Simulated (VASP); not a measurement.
# Fe (Fm-3m) in VASP: single point with r2SCAN

Aim: the single point of Fe with r2SCAN.

All numbers are computed with VASP 6.6.1; they aren't measurements. Logs are shortened: lines on timing, memory, paths and dates and some standing lists are left out, and cuts for length are marked.

### Step 1. The cell of the first run

It takes space group Fm-3m (No. 225, cubic). Conventional cell: a = 3.653 Å, b = 3.653 Å, c = 3.653 Å, α = 90.00°, β = 90.00°, γ = 90.00°. Within 3.4 Å of Fe (site symmetry m-3m) lie 12 Fe at 2.58 Å.

This isn't the form of Fe at room conditions, which is bcc.

### Step 2. Single point, r2SCAN, collinear spin, ferromagnetic start

POSCAR reads:

```
Fe
1.0
    0.0000000000      1.8264897562      1.8264897562
    1.8264897562      0.0000000000      1.8264897562
    1.8264897562      1.8264897562      0.0000000000
Fe
1
Direct
    0.0000000000      0.0000000000      0.0000000000
```

INCAR.step1 reads:

```
PREC = Accurate
ENCUT = 660
ISMEAR = -1
SIGMA = 0.1
LREAL = F
LASPH = T
NELM = 200
ISPIN = 2
MAGMOM = 2.936
LMAXMIX = 4
NBANDS = 14
GGA = PE
ALGO = Normal
EDIFF = 1E-5
LWAVE = T
LCHARG = F
GGA_COMPAT = F
```

INCAR.step2 reads:

```
PREC = Accurate
ENCUT = 660
EDIFF = 1E-6
ISMEAR = -1
SIGMA = 0.1
LREAL = F
LASPH = T
NELM = 200
ALGO = Normal
ISIF = 2
LWAVE = F
LCHARG = F
ISPIN = 2
MAGMOM = 2.936
LORBIT = 11
LMAXMIX = 4
METAGGA = R2SCAN
LMIXTAU = T
NBANDS = 14
ISTART = 1
GGA_COMPAT = F
```

KPOINTS reads:

```
regular mesh
0
Gamma
  8 8 8
```

Potentials or basis: VASP PAW PBE potentials, release 64 (Fe).

Run with:

```console
$ cat potpaw_PBE.64/Fe/POTCAR > POTCAR
$ cp INCAR.step1 INCAR
$ mpirun -np 1 vasp_std > vasp.out
$ cp INCAR.step2 INCAR
$ mpirun -np 1 vasp_std > vasp.out
```

OUTCAR:

```text
PREC = Accurate
   ENCUT = 660
   EDIFF = 1E-6
   ISMEAR = -1
   LREAL = F
   LASPH = T
   NELM = 200
   ISIF = 2
   ISPIN = 2
   LORBIT = 11
   METAGGA = R2SCAN
   ISTART = 1

 ion  position               nearest neighbor table
   1  0.000  0.000  0.000-

  LATTYP: Found a face centered cubic cell.
 ALAT       =     3.6529795124

  Lattice vectors:

 A1 = (   0.0000000000,   1.8264897562,   1.8264897562)
 A2 = (   1.8264897562,   0.0000000000,   1.8264897562)
 A3 = (   1.8264897562,   1.8264897562,   0.0000000000)

Analysis of symmetry for initial positions (statically):
=====================================================================
 Subroutine PRICEL returns:
 Original cell was already a primitive cell.

 Routine SETGRP: Setting up the symmetry group for a
 face centered cubic supercell.

 Subroutine GETGRP returns: Found 48 space group operations
 (whereof 48 operations were pure point group operations)
 out of a pool of 48 trial point group operations.

The static configuration has the point symmetry O_h .

Analysis of symmetry for dynamics (positions and initial velocities):
=====================================================================
 Subroutine PRICEL returns:
 Original cell was already a primitive cell.

 Routine SETGRP: Setting up the symmetry group for a
 face centered cubic supercell.

 Subroutine GETGRP returns: Found 48 space group operations
 (whereof 48 operations were pure point group operations)
 out of a pool of 48 trial point group operations.

The dynamic configuration has the point symmetry O_h .

Analysis of structural, dynamic, and magnetic symmetry:
=====================================================================
 Subroutine PRICEL returns:
 Original cell was already a primitive cell.

 Routine SETGRP: Setting up the symmetry group for a
 face centered cubic supercell.

 Subroutine GETGRP returns: Found 48 space group operations
 (whereof 48 operations were pure point group operations)
 out of a pool of 48 trial point group operations.

The overall configuration has the point symmetry O_h .

 Subroutine INISYM returns: Found 48 space group operations
 (whereof 48 operations are pure point group operations),
 and found     1 'primitive' translations

----------------------------------------------------------------------------------------

                                     Primitive cell

  volume of cell :      12.1866

  direct lattice vectors                    reciprocal lattice vectors
     0.000000000  1.826489756  1.826489756    -0.273749140  0.273749140  0.273749140
     1.826489756  0.000000000  1.826489756     0.273749140 -0.273749140  0.273749140
     1.826489756  1.826489756  0.000000000     0.273749140  0.273749140 -0.273749140

  length of vectors
     2.583046585  2.583046585  2.583046585     0.474147419  0.474147419  0.474147419

  position of ions in fractional coordinates (direct lattice)
     0.000000000  0.000000000  0.000000000

  ion indices of the primitive-cell ions
   primitive index   ion index
                 1           1

----------------------------------------------------------------------------------------

 KPOINTS: regular mesh

Automatic generation of k-mesh.
 Grid dimensions read from file:
 generate k-points for:    8    8    8

 Generating k-lattice:

  Cartesian coordinates                     Fractional coordinates (reciprocal lattice)
    -0.034218643  0.034218643  0.034218643     0.125000000  0.000000000  0.000000000
     0.034218643 -0.034218643  0.034218643     0.000000000  0.125000000  0.000000000
     0.034218643  0.034218643 -0.034218643     0.000000000  0.000000000  0.125000000

  Length of vectors
     0.059268427  0.059268427  0.059268427

  Shift w.r.t. Gamma in fractional coordinates (k-lattice)
     0.000000000  0.000000000  0.000000000

 Subroutine IBZKPT returns following result:
 ===========================================

 Found     29 irreducible k-points:

 Following reciprocal coordinates:
            Coordinates               Weight
  0.000000  0.000000  0.000000      1.000000
  0.125000  0.000000  0.000000      8.000000
  0.250000  0.000000  0.000000      8.000000
  0.375000  0.000000  0.000000      8.000000
  0.500000  0.000000  0.000000      4.000000
  0.125000  0.125000  0.000000      6.000000
[... 16 lines left out ...]
  0.500000  0.250000  0.125000     48.000000
 -0.375000  0.250000  0.125000     24.000000
 [... further k-points ...]
   k-points           NKPTS =     29   k-points in BZ     NKDIM =     29   number of bands    NBANDS=     14
   number of dos      NEDOS =    301   number of ions     NIONS =      1
   total plane-waves  NPLWV =  13824
   dimension x,y,z NGX =    24 NGY =   24 NGZ =   24
   dimension x,y,z NGXF=    48 NGYF=   48 NGZF=   48
   ions per type =               1
   NGX,Y,Z   is equivalent  to a cutoff of  15.45, 15.45, 15.45 a.u.
   NGXF,Y,Z  is equivalent  to a cutoff of  30.89, 30.89, 30.89 a.u.
 SYSTEM =  unknown system
   PREC   = accura    normal or accurate (medium, high low for compatibility)
   ISTART =      1    job   : 0-new  1-cont  2-samecut
   ICHARG =      0    charge: 1-file 2-atom 10-const
   ISPIN  =      2    spin polarized calculation?
   LNONCOLLINEAR =      F non collinear calculations
   LSORBIT =      F    spin-orbit coupling
   LASPH  =      T    aspherical Exc in radial PAW
   ENCUT  =  660.0 eV  48.51 Ry    6.96 a.u.   5.41  5.41  5.41*2*pi/ulx,y,z
   NELM   =    200;   NELMIN=  2; NELMDL=  0     # of ELM steps
   EDIFF  = 0.1E-05   stopping-criterion for ELM
   LREAL  =      F    real-space projection
   EDIFFG = 0.1E-04   stopping-criterion for IOM
   NSW    =      0    number of steps for IOM
   IBRION =     -1    ionic relax: 0-MD 1-quasi-New 2-CG
   NFREE  =      0    steps in history (QN), initial steepest desc. (CG)
   ISIF   =      2    stress and relaxation
   ISYM   =      2    0-nonsym 1-usesym 2-fastsym
   POTIM  = 0.5000    time-step for ionic-motion
   TEBEG  =    0.0;   TEEND  =   0.0 temperature during run
   PSTRESS=    0.0 pullay stress
   NELECT =       8.0000    total number of electrons
   NUPDOWN=      -1.0000    fix difference up-down
   EMIN   =  10.00;   EMAX   =-10.00  energy-range for DOS
   EFERMI =   0.00;   METHOD = LEGACY
   ISMEAR =    -1;   SIGMA  =   0.10  broadening in eV -4-tet -1-fermi 0-gaus
   EFERMI_NEDOS =   21; number of points for ismear=-14 and -15
   IALGO  =     38    algorithm
   IMIX   =      4    mixing-type and parameters
     AMIX     =   0.40;   BMIX     =  1.00
     AMIX_MAG =   1.60;   BMIX_MAG =  1.00
  volume/ion in A,a.u.               =      12.19        82.24
  Fermi-wavevector in a.u.,A,eV,Ry     =   1.422801  2.688705 27.543138  2.024364
  Thomas-Fermi vector in A             =   2.543467
   LORBIT       =     11    0 simple, 1 ext, 2 COOP (PROOUT), +10 PAW based schemes
   METAGGA = R2SCAN    functional components
   LHFCALC =     F    Hartree Fock is set to
   AEXX    =    0.0000 exact exchange contribution
   IVDW    =     0    specifies the selected vdW correction
   LEPSILON=     F    determine dielectric tensor
   LRPA    =     F    only Hartree local field effects (RPA)
 spin polarized calculation
  energy-cutoff  :      660.00
  volume of cell :       12.19
 maximum number of plane-waves:       489
 NGX is ok and might be reduce to    24

 number of electron       8.0000000 magnetization       2.7158343

 Free energy of the ion-electron system (eV)
  ---------------------------------------------------
  ext. energy  EPLUGINS =         0.00000000
  ---------------------------------------------------
  free energy    TOTEN  =       -14.27437450 eV

  energy without entropy =      -14.24534835  energy(sigma->0) =      -14.25986143

 E-fermi :   5.6783     XC(G=0): -13.7966

 val. band max:        5.6644781919   @ k =   0.0000   0.0000   0.0000
 cond. band min:       5.7233827904   @ k =  -0.3750   0.5000   0.1250
 fundamental gap:      0.0589045985
 Fermi energy:         5.6782649704

 spin component 1

 k-point     1 :       0.0000    0.0000    0.0000
  band No.  band energies     occupation
      1      -3.2066      1.00000
      2       2.2426      1.00000
      3       2.2426      1.00000
      4       2.2426      1.00000
      5       3.1150      1.00000
      6       3.1150      1.00000
      7      27.9705      0.00000
      8      31.8924      0.00000
      9      31.8924      0.00000
     10      31.8924      0.00000
     11      34.2773      0.00000
     12      34.2773      0.00000
     13      34.2773      0.00000
     14      37.7897      0.00000

 k-point     2 :       0.1250    0.0000    0.0000
  band No.  band energies     occupation
      1      -2.6201      1.00000
      2       2.1064      1.00000
      3       2.3627      1.00000
      4       2.3627      1.00000
      5       3.0816      1.00000
      6       3.0816      1.00000
      7      25.4034      0.00000
      8      29.0612      0.00000
      9      30.8855      0.00000
     10      30.8855      0.00000
     11      35.7391      0.00000
     12      35.7391      0.00000
     13      35.7462      0.00000
     14      40.5381      0.00000
[... 343 lines left out ...]
      1       0.7567      1.00000
      2       1.5034      1.00000
      3       1.9422      1.00000
      4       2.8369      1.00000
      5       3.7743      1.00000
      6       6.2456      0.00342
      7      15.0676      0.00000
      8      20.3630      0.00000
      9      23.3673      0.00000
     10      30.5234      0.00000
     11      33.8965      0.00000
     12      38.4326      0.00000
     13      40.6315      0.00000
     14      45.7241      0.00000

 k-point    24 :      -0.3750    0.2500    0.1250
  band No.  band energies     occupation
      1       0.8490      1.00000
      2       1.3581      1.00000
      3       2.3292      1.00000
      4       2.6707      1.00000
      5       4.0212      1.00000
      6       8.6155      0.00000
      7      11.4913      0.00000
      8      20.8110      0.00000
      9      21.8756      0.00000
     10      30.1664      0.00000
     11      33.8287      0.00000
     12      40.6887      0.00000
     13      43.3515      0.00000
     14      44.1228      0.00000

 [... further k-points ...]

 spin component 2

 k-point     1 :       0.0000    0.0000    0.0000
  band No.  band energies     occupation
      1      -3.7112      1.00000
      2       5.6644      0.53457
      3       5.6644      0.53456
      4       5.6645      0.53441
      5       7.6484      0.00000
      6       7.6484      0.00000
      7      27.1872      0.00000
      8      32.9120      0.00000
      9      32.9121      0.00000
     10      32.9121      0.00000
     11      35.7138      0.00000
     12      35.7139      0.00000
     13      35.7139      0.00000
     14      37.2748      0.00000

 k-point     2 :       0.1250    0.0000    0.0000
  band No.  band energies     occupation
      1      -3.0997      1.00000
      2       5.3867      0.94864
      3       5.8227      0.19084
      4       5.8228      0.19078
      5       7.5683      0.00000
      6       7.5683      0.00000
      7      25.8077      0.00000
      8      29.0209      0.00000
      9      32.1361      0.00000
     10      32.1362      0.00000
     11      36.1147      0.00000
     12      36.8396      0.00000
     13      36.8396      0.00000
     14      42.8832      0.00000
[... 343 lines left out ...]
      1       1.8645      1.00000
      2       4.0254      1.00000
      3       5.1330      0.99573
      4       6.7770      0.00002
      5       7.7687      0.00000
      6       9.3046      0.00000
      7      16.4686      0.00000
      8      21.3384      0.00000
      9      24.4785      0.00000
     10      31.3363      0.00000
     11      34.8654      0.00000
     12      40.1787      0.00000
     13      41.6664      0.00000
     14      47.3074      0.00000

 k-point    24 :      -0.3750    0.2500    0.1250
  band No.  band energies     occupation
      1       2.8731      1.00000
      2       3.8195      1.00000
      3       5.0271      0.99852
      4       6.6575      0.00006
      5       8.1190      0.00000
      6      10.5445      0.00000
      7      13.5010      0.00000
      8      21.6208      0.00000
      9      23.2236      0.00000
     10      30.8780      0.00000
     11      34.9582      0.00000
     12      41.7259      0.00000
     13      44.9702      0.00000
     14      46.1234      0.00000

 [... further k-points ...]
[... 5 lines left out ...]
  --------------------------------------------------------------------------------------
  -------------------------------------------------------------------------------------
  Total       -0.2954479     -0.2954479     -0.2954479     -0.0000000      0.0000000     -0.0000000
  in kB      -38.8427361    -38.8427361    -38.8427361     -0.0000000      0.0000000     -0.0000000
  external PRESSURE =     -38.8427361 kB  Pullay stress =       0.0000000 kB

 VOLUME and BASIS-vectors are now :
 -----------------------------------------------------------------------------
  energy-cutoff  :      660.00
  volume of cell :       12.19
      direct lattice vectors                 reciprocal lattice vectors
     0.000000000  1.826489756  1.826489756    -0.273749140  0.273749140  0.273749140
     1.826489756  0.000000000  1.826489756     0.273749140 -0.273749140  0.273749140
     1.826489756  1.826489756  0.000000000     0.273749140  0.273749140 -0.273749140

 POSITION                                       TOTAL-FORCE (eV/Angst)
 -----------------------------------------------------------------------------------
      0.00000      0.00000      0.00000         0.000000      0.000000      0.000000
 -----------------------------------------------------------------------------------
    total drift:                               -0.000000      0.000000     -0.000000

  FREE ENERGIE OF THE ION-ELECTRON SYSTEM (eV)
  ---------------------------------------------------
  free  energy   TOTEN  =       -14.2743745043 eV

  energy  without entropy=      -14.2453483538  energy(sigma->0) =      -14.25986143

 total charge

# of ion       s       p       d       tot
------------------------------------------
    1        0.473   0.523   6.140   7.136

 magnetization (x)

# of ion       s       p       d       tot
------------------------------------------
    1       -0.014  -0.093   2.884   2.777
```

Run time: 88 s. Hardware: 1 thread of Intel Xeon 8259CL, shared host; peak memory 0.16 GiB.

What came out:

```yaml
Free_energy: -14.2744 eV
Pressure: -3.9 GPa
Net_moment: 2.72 μB per cell
Site_moments: Fe +2.78 μB
Valence_electrons_inside_the_program's_atomic_spheres: Fe 7.14
```

Caveat: the k points lie up to 0.37 Å⁻¹ apart; the PAW data sets were made with another functional, which shifts forces and pressure a little.
